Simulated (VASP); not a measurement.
# BeS in VASP: notebook

Runs on BeS. Level: PBE. Tasks: single point.

All numbers are computed with VASP 6.6.1; they aren't measurements. Logs are shortened: lines on timing, memory, paths and dates and some standing lists are left out, and cuts for length are marked.

## Step 1: The cell of the first run

Symmetry: F-43m, No. 216, cubic system. The conventional cell has a = 4.796 Å, b = 4.796 Å, c = 4.796 Å, α = 90.00°, β = 90.00°, γ = 90.00°. Within 2.7 Å of Be (site symmetry -43m) lie 4 S at 2.08 Å. Within 2.7 Å of S (site symmetry -43m) lie 4 Be at 2.08 Å.

## Step 2: Single point, PBE (strain -1.5%)

Input file INCAR:

```
PREC     = Accurate       # precision mode
ENCUT    = 520            # plane-wave cutoff, eV
EDIFF    = 1E-6           # SCF threshold, eV
ISMEAR   = -1             # smearing method
SIGMA    = 0.02           # smearing width, eV
LREAL    = F              # projectors in reciprocal space
LASPH    = T              # aspherical terms in the spheres
NELM     = 100            # most SCF steps
ALGO     = Normal         # electronic algorithm
ISIF     = 2              # what is computed and relaxed
LWAVE    = F              # write WAVECAR
LCHARG   = T              # write CHGCAR
GGA      = PE             # functional
LELF     = T              # ELF
LVHAR    = T            
NBANDS   = 11             # bands
```

Input file KPOINTS:

```
Automatic mesh
0
Gamma
  10 10 10
```

Input file POSCAR:

```
BeS
1.0
    0.0000000000      2.3977916369      2.3977916369
    2.3977916369      0.0000000000      2.3977916369
    2.3977916369      2.3977916369      0.0000000000
Be S
1 1
Direct
    0.0000000000      0.0000000000      0.0000000000
    0.2500000000      0.2500000000      0.2500000000
```

Potentials or basis: VASP PAW PBE potentials, release 64 (Be, S).

Started as:

```
> cat potpaw_PBE.64/Be/POTCAR potpaw_PBE.64/S/POTCAR > POTCAR
> mpirun -np 1 vasp_std > vasp.out
```

OUTCAR:

```text
PREC = Accurate
   ENCUT = 520
   EDIFF = 1E-6
   ISMEAR = -1
   LREAL = F
   LASPH = T
   NELM = 100
   ISIF = 2
   GGA = PE

 ion  position               nearest neighbor table
   1  0.000  0.000  0.000-   2 2.08   2 2.08   2 2.08   2 2.08
   2  0.250  0.250  0.250-   1 2.08   1 2.08   1 2.08   1 2.08

  LATTYP: Found a face centered cubic cell.
 ALAT       =     4.7955832738

  Lattice vectors:

 A1 = (   0.0000000000,   2.3977916369,   2.3977916369)
 A2 = (   2.3977916369,   0.0000000000,   2.3977916369)
 A3 = (   2.3977916369,   2.3977916369,   0.0000000000)

Analysis of symmetry for initial positions (statically):
=====================================================================
 Subroutine PRICEL returns:
 Original cell was already a primitive cell.

 Routine SETGRP: Setting up the symmetry group for a
 face centered cubic supercell.

 Subroutine GETGRP returns: Found 24 space group operations
 (whereof 24 operations were pure point group operations)
 out of a pool of 48 trial point group operations.

The static configuration has the point symmetry T_d .

Analysis of symmetry for dynamics (positions and initial velocities):
=====================================================================
 Subroutine PRICEL returns:
 Original cell was already a primitive cell.

 Routine SETGRP: Setting up the symmetry group for a
 face centered cubic supercell.

 Subroutine GETGRP returns: Found 24 space group operations
 (whereof 24 operations were pure point group operations)
 out of a pool of 48 trial point group operations.

The dynamic configuration has the point symmetry T_d .

 Subroutine INISYM returns: Found 24 space group operations
 (whereof 24 operations are pure point group operations),
 and found     1 'primitive' translations

----------------------------------------------------------------------------------------

                                     Primitive cell

  volume of cell :      27.5717

  direct lattice vectors                    reciprocal lattice vectors
     0.000000000  2.397791637  2.397791637    -0.208525208  0.208525208  0.208525208
     2.397791637  0.000000000  2.397791637     0.208525208 -0.208525208  0.208525208
     2.397791637  2.397791637  0.000000000     0.208525208  0.208525208 -0.208525208

  length of vectors
     3.390989453  3.390989453  3.390989453     0.361176255  0.361176255  0.361176255

  position of ions in fractional coordinates (direct lattice)
[... 74 lines left out ...]
   LNONCOLLINEAR =      F non collinear calculations
   LSORBIT =      F    spin-orbit coupling
   LASPH  =      T    aspherical Exc in radial PAW
   ENCUT  =  520.0 eV  38.22 Ry    6.18 a.u.   6.30  6.30  6.30*2*pi/ulx,y,z
   NELM   =    100;   NELMIN=  2; NELMDL= -5     # of ELM steps
   EDIFF  = 0.1E-05   stopping-criterion for ELM
   LREAL  =      F    real-space projection
[... 7 lines left out ...]
   TEBEG  =    0.0;   TEEND  =   0.0 temperature during run
   PSTRESS=    0.0 pullay stress
   NELECT =       8.0000    total number of electrons
   NUPDOWN=      -1.0000    fix difference up-down
   EMIN   =  10.00;   EMAX   =-10.00  energy-range for DOS
   EFERMI =   0.00;   METHOD = LEGACY
   ISMEAR =    -1;   SIGMA  =   0.02  broadening in eV -4-tet -1-fermi 0-gaus
   EFERMI_NEDOS =   21; number of points for ismear=-14 and -15
   IALGO  =     38    algorithm
   IMIX   =      4    mixing-type and parameters
     AMIX     =   0.40;   BMIX     =  1.00
     AMIX_MAG =   1.60;   BMIX_MAG =  1.00
  volume/ion in A,a.u.               =      13.79        93.03
  Fermi-wavevector in a.u.,A,eV,Ry     =   1.083802  2.048089 15.981775  1.174627
  Thomas-Fermi vector in A             =   2.219877
   LORBIT       =      0    0 simple, 1 ext, 2 COOP (PROOUT), +10 PAW based schemes
   GGA     = PE    functional components
   LHFCALC =     F    Hartree Fock is set to
   AEXX    =    0.0000 exact exchange contribution
   IVDW    =     0    specifies the selected vdW correction
   LEPSILON=     F    determine dielectric tensor
   LRPA    =     F    only Hartree local field effects (RPA)
 non-spin polarized calculation
  energy-cutoff  :      520.00
  volume of cell :       27.57
 maximum number of plane-waves:       757
 NGX is ok and might be reduce to    28
   NGX = 13   NGY = 13   NGZ = 13

 number of electron       8.0000001 magnetization

 Free energy of the ion-electron system (eV)
  ---------------------------------------------------
  ext. energy  EPLUGINS =         0.00000000
  ---------------------------------------------------
  free energy    TOTEN  =        -9.99147242 eV

  energy without entropy =       -9.99147242  energy(sigma->0) =       -9.99147242

 E-fermi :   4.9186     XC(G=0):  -9.8717

 val. band max:        4.5315013699   @ k =   0.0000   0.0000   0.0000
 cond. band min:       7.5636548599   @ k =   0.5000   0.5000   0.0000
 fundamental gap:      3.0321534900
 Fermi energy:         4.9186170622

 k-point     1 :       0.0000    0.0000    0.0000
  band No.  band energies     occupation
      1      -9.3940      2.00000
      2       4.5315      2.00000
      3       4.5315      2.00000
      4       4.5315      2.00000
      5      10.1846      0.00000
      6      10.1846      0.00000
      7      10.1846      0.00000
      8      10.7085      0.00000
      9      17.4109      0.00000
     10      17.4109      0.00000
     11      19.6676      0.00000
[... 309 lines left out ...]
 k-point    24 :       0.4000    0.3000    0.0000
  band No.  band energies     occupation
      1      -7.7121      2.00000
      2       0.2401      2.00000
      3       1.9696      2.00000
      4       2.2398      2.00000
      5       8.5545      0.00000
      6      10.3742      0.00000
      7      14.8706      0.00000
      8      14.9580      0.00000
      9      18.6847      0.00000
     10      20.0332      0.00000
     11      21.6821      0.00000

 [... further k-points ...]
[... 5 lines left out ...]
  --------------------------------------------------------------------------------------
  -------------------------------------------------------------------------------------
  Total        0.8795224      0.8795224      0.8795224     -0.0000000      0.0000000     -0.0000000
  in kB       51.1085050     51.1085050     51.1085050     -0.0000000      0.0000000     -0.0000000
  external PRESSURE =      51.1085050 kB  Pullay stress =       0.0000000 kB

 VOLUME and BASIS-vectors are now :
 -----------------------------------------------------------------------------
  energy-cutoff  :      520.00
  volume of cell :       27.57
      direct lattice vectors                 reciprocal lattice vectors
     0.000000000  2.397791637  2.397791637    -0.208525208  0.208525208  0.208525208
     2.397791637  0.000000000  2.397791637     0.208525208 -0.208525208  0.208525208
     2.397791637  2.397791637  0.000000000     0.208525208  0.208525208 -0.208525208

 POSITION                                       TOTAL-FORCE (eV/Angst)
 -----------------------------------------------------------------------------------
      0.00000      0.00000      0.00000        -0.000000     -0.000000     -0.000000
      1.19890      1.19890      1.19890         0.000000      0.000000      0.000000
 -----------------------------------------------------------------------------------
    total drift:                                0.000000      0.000000      0.000000

  FREE ENERGIE OF THE ION-ELECTRON SYSTEM (eV)
  ---------------------------------------------------
  free  energy   TOTEN  =        -9.9914724247 eV

  energy  without entropy=       -9.9914724247  energy(sigma->0) =       -9.99147242
```

Wall time 11 s (1 thread of Intel Xeon 6975P-C (Granite Rapids), shared host); peak memory 0.15 GiB.

Results:

| Item | Value |
| --- | --- |
| Free energy | -9.9915 eV |
| Pressure | 5.1 GPa |
| Band gap on the k mesh | 3.03 eV, indirect (least direct gap 5.65 eV) |

Levels at points of the mesh, in eV from the valence-band top:
| k point | band 1 | band 2 | band 3 | band 4 | band 5 | band 6 | band 7 | band 8 | band 9 |
| --- | --- | --- | --- | --- | --- | --- | --- | --- | --- |
| (0.00, 0.00, 0.00) | -13.93 | 0.00 | 0.00 | 0.00 | 5.65 | 5.65 | 5.65 | 6.18 | 12.88 |
| (0.50, 0.00, 0.00) | -12.22 | -6.01 | -1.08 | -1.08 | 5.60 | 6.55 | 6.55 | 11.37 | 15.10 |
| (0.50, 0.50, 0.00) | -11.64 | -5.20 | -2.76 | -2.76 | 3.03 | 4.89 | 13.06 | 13.06 | 16.02 |

Caveat: the cell differs from its parent crystal (strain -1.5%). A k mesh can miss the band edges.

## Step 3: Single point, PBE (shear xy strain +2.5%)

Input file INCAR:

```
PREC = Accurate ; ENCUT = 520
EDIFF = 1E-6 ; ISMEAR = 0
SIGMA = 0.01 ; LREAL = F
LASPH = T ; NELM = 100
ALGO = Normal ; ISIF = 2
LWAVE = F ; LCHARG = F
GGA = PE ; NBANDS = 11
```

Input file KPOINTS:

```
Automatic mesh
0
Gamma
  6 6 6
```

Input file POSCAR:

```
BeS
1.0
    0.0304288279      2.4343062304      2.4343062304
    2.4343062304      0.0304288279      2.4343062304
    2.4647350582      2.4647350582     -0.0000000001
Be S
1 1
Direct
    0.0012198317      0.0012198317     -0.0012198317
    0.2487801683      0.2487801683      0.2512198317
```

Potentials or basis: VASP PAW PBE potentials, release 64 (Be, S).

Started as:

```
> cat potpaw_PBE.64/Be/POTCAR potpaw_PBE.64/S/POTCAR > POTCAR
> mpirun -np 1 vasp_std > vasp.out
```

Run time: 10 s. Hardware: 1 thread of Intel Xeon 6975P-C (Granite Rapids), shared host; peak memory 0.15 GiB.

The run converged. Its results:

```yaml
Free_energy: -10.0058 eV
Pressure: 0.5 GPa
Largest_force: 0.006 eV/Å
Band_gap_on_the_k_mesh: 3.02 eV, indirect (least direct gap 5.40 eV)
```

Forces on the atoms (eV/Å):
```
Be   0.000  0.000  0.006
S    0.000  0.000 -0.006
```

Stress tensor (GPa, compression positive):
```
 0.54 -2.10  0.00
-2.10  0.54  0.00
 0.00  0.00  0.48
```

Levels at points of the mesh, in eV from the valence-band top:
```csv
k point,band 2,band 3,band 4,band 5,band 6,band 7
"(0.00, 0.00, 0.00)",-0.18,-0.10,0.00,5.40,5.42,5.75
"(0.50, 0.00, 0.00)",-5.80,-1.20,-1.15,5.24,6.35,6.48
"(0.50, 0.50, 0.00)",-5.05,-2.85,-2.53,3.02,4.86,12.53
"(0.00, 0.00, 0.50)",-5.82,-1.07,-1.01,5.44,6.47,6.61
"(0.50, 0.00, 0.50)",-5.05,-2.69,-2.69,3.04,4.83,12.57
```

Caveat: the cell differs from its parent crystal (shear xy strain +2.5%).

## Step 4: Single point, PBE (strain +1.5%)

Input file INCAR:

```
SYSTEM = BeS
PREC = Accurate ; ENCUT = 520
EDIFF = 1E-6 ; ISMEAR = -1
SIGMA = 0.02 ; LREAL = .FALSE.
LASPH = .TRUE. ; NELM = 60
ALGO = Normal ; ISIF = 2
LWAVE = .FALSE. ; LCHARG = .FALSE.
GGA = PE ; NBANDS = 11
```

Input file KPOINTS:

```
regular mesh
0
G
  10 10 10
  0 0 0
```

Input file POSCAR:

```
BeS
1.0
    0.0000000000      2.4708208238      2.4708208238
    2.4708208238      0.0000000000      2.4708208238
    2.4708208238      2.4708208238      0.0000000000
Be S
1 1
Direct
    0.0000000000      0.0000000000      0.0000000000
    0.2500000000      0.2500000000      0.2500000000
```

Potentials or basis: VASP PAW PBE potentials, release 64 (Be, S).

Started as:

```
> cat potpaw_PBE.64/Be/POTCAR potpaw_PBE.64/S/POTCAR > POTCAR
> mpirun -np 1 vasp_std > vasp.out
```

OUTCAR:

```text
SYSTEM = BeS
   PREC = Accurate
   ENCUT = 520
   EDIFF = 1E-6
   ISMEAR = -1
   LREAL = .FALSE.
   LASPH = .TRUE.
   NELM = 60
   ISIF = 2
   GGA = PE

 ion  position               nearest neighbor table
   1  0.000  0.000  0.000-   2 2.14   2 2.14   2 2.14   2 2.14
   2  0.250  0.250  0.250-   1 2.14   1 2.14   1 2.14   1 2.14

  LATTYP: Found a face centered cubic cell.
 ALAT       =     4.9416416476

  Lattice vectors:

 A1 = (   0.0000000000,   2.4708208238,   2.4708208238)
 A2 = (   2.4708208238,   0.0000000000,   2.4708208238)
 A3 = (   2.4708208238,   2.4708208238,   0.0000000000)

Analysis of symmetry for initial positions (statically):
=====================================================================
 Subroutine PRICEL returns:
 Original cell was already a primitive cell.

 Routine SETGRP: Setting up the symmetry group for a
 face centered cubic supercell.

 Subroutine GETGRP returns: Found 24 space group operations
 (whereof 24 operations were pure point group operations)
 out of a pool of 48 trial point group operations.

The static configuration has the point symmetry T_d .

Analysis of symmetry for dynamics (positions and initial velocities):
=====================================================================
 Subroutine PRICEL returns:
 Original cell was already a primitive cell.

 Routine SETGRP: Setting up the symmetry group for a
 face centered cubic supercell.

 Subroutine GETGRP returns: Found 24 space group operations
 (whereof 24 operations were pure point group operations)
 out of a pool of 48 trial point group operations.

The dynamic configuration has the point symmetry T_d .

 Subroutine INISYM returns: Found 24 space group operations
 (whereof 24 operations are pure point group operations),
 and found     1 'primitive' translations

----------------------------------------------------------------------------------------

                                     Primitive cell

  volume of cell :      30.1685
[... 111 lines left out ...]
  Fermi-wavevector in a.u.,A,eV,Ry     =   1.051769  1.987555 15.051001  1.106217
  Thomas-Fermi vector in A             =   2.186825
   LORBIT       =      0    0 simple, 1 ext, 2 COOP (PROOUT), +10 PAW based schemes
   GGA     = PE    functional components
   LHFCALC =     F    Hartree Fock is set to
   AEXX    =    0.0000 exact exchange contribution
   IVDW    =     0    specifies the selected vdW correction
   LEPSILON=     F    determine dielectric tensor
   LRPA    =     F    only Hartree local field effects (RPA)
 non-spin polarized calculation
  energy-cutoff  :      520.00
  volume of cell :       30.17
 maximum number of plane-waves:       869
 NGX is ok and might be reduce to    28
   NGX = 13   NGY = 13   NGZ = 13

 number of electron       8.0000000 magnetization

 Free energy of the ion-electron system (eV)
  ---------------------------------------------------
  ext. energy  EPLUGINS =         0.00000000
  ---------------------------------------------------
  free energy    TOTEN  =       -10.00069667 eV

  energy without entropy =      -10.00069667  energy(sigma->0) =      -10.00069667

 E-fermi :   3.9774     XC(G=0):  -9.5003

 val. band max:        3.6100059567   @ k =   0.0000   0.0000   0.0000
 cond. band min:       6.8395592817   @ k =   0.5000   0.5000   0.0000
 fundamental gap:      3.2295533250
 Fermi energy:         3.9773580696

 k-point     1 :       0.0000    0.0000    0.0000
  band No.  band energies     occupation
      1      -9.7178      2.00000
      2       3.6100      2.00000
      3       3.6100      2.00000
      4       3.6100      2.00000
      5       9.0298      0.00000
      6       9.2961      0.00000
      7       9.2961      0.00000
      8       9.2961      0.00000
      9      16.3119      0.00000
     10      16.3119      0.00000
     11      18.0482      0.00000
[... 309 lines left out ...]
 k-point    24 :       0.4000    0.3000    0.0000
  band No.  band energies     occupation
      1      -8.2614      2.00000
      2      -0.3451      2.00000
      3       1.3386      2.00000
      4       1.5824      2.00000
      5       7.7351      0.00000
      6       9.4675      0.00000
      7      13.4544      0.00000
      8      13.6259      0.00000
      9      16.7710      0.00000
     10      18.7468      0.00000
     11      19.9238      0.00000

 [... further k-points ...]
[... 5 lines left out ...]
  --------------------------------------------------------------------------------------
  -------------------------------------------------------------------------------------
  Total       -0.6472339     -0.6472339     -0.6472339      0.0000000      0.0000000      0.0000000
  in kB      -34.3730519    -34.3730519    -34.3730519      0.0000000      0.0000000      0.0000000
  external PRESSURE =     -34.3730519 kB  Pullay stress =       0.0000000 kB

 VOLUME and BASIS-vectors are now :
 -----------------------------------------------------------------------------
  energy-cutoff  :      520.00
  volume of cell :       30.17
      direct lattice vectors                 reciprocal lattice vectors
     0.000000000  2.470820824  2.470820824    -0.202361901  0.202361901  0.202361901
     2.470820824  0.000000000  2.470820824     0.202361901 -0.202361901  0.202361901
     2.470820824  2.470820824  0.000000000     0.202361901  0.202361901 -0.202361901

 POSITION                                       TOTAL-FORCE (eV/Angst)
 -----------------------------------------------------------------------------------
      0.00000      0.00000      0.00000         0.000000      0.000000     -0.000000
      1.23541      1.23541      1.23541         0.000000     -0.000000      0.000000
 -----------------------------------------------------------------------------------
    total drift:                                0.000000      0.000000     -0.000000

  FREE ENERGIE OF THE ION-ELECTRON SYSTEM (eV)
  ---------------------------------------------------
  free  energy   TOTEN  =       -10.0006966738 eV

  energy  without entropy=      -10.0006966738  energy(sigma->0) =      -10.00069667
```

stdout:

```text
POSCAR found type information on POSCAR BeS
 POSCAR found :  2 types and       2 ions
 scaLAPACK will be used
 LDA part: xc-table for (Slater+PW92), standard interpolation
 POSCAR, INCAR and KPOINTS ok, starting setup
 FFT: planning ... GRIDC
 FFT: planning ... GRID_SOFT
 FFT: planning ... GRID
 WAVECAR not read
 entering main loop
```

It took 10 s on 1 thread of Intel Xeon 6975P-C (Granite Rapids), shared host; peak memory 0.15 GiB.

What came out:

```yaml
Free_energy: -10.0007 eV
Pressure: -3.4 GPa
Band_gap_on_the_k_mesh: 3.23 eV, indirect (least direct gap 5.42 eV)
```

Caveat: the cell differs from its parent crystal (strain +1.5%). A k mesh can miss the band edges.

## Step 5: Summary

| cell | k mesh | smearing | gap on the mesh (eV) | pressure (GPa) |
| --- | --- | --- | --- | --- |
| a = 3.391 Å, angles 60.0°, 2 atoms | 10 × 10 × 10 | fermi-dirac 0.02 eV | 3.03 | 5.1 |
| a = 3.443, b = 3.443, c = 3.486 Å, angles 59.6, 59.6, 59.2°, 2 atoms | 6 × 6 × 6 | gaussian 0.01 eV | 3.02 | 0.5 |
| a = 3.494 Å, angles 60.0°, 2 atoms | 10 × 10 × 10 | fermi-dirac 0.02 eV | 3.23 | -3.4 |

Alike in all rows: task single point; level PBE; potentials or basis VASP PAW PBE potentials, release 64 (Be, S); no spin polarisation; cutoff (eV) 520.

Absolute energies hang on the potentials; compare differences alone.
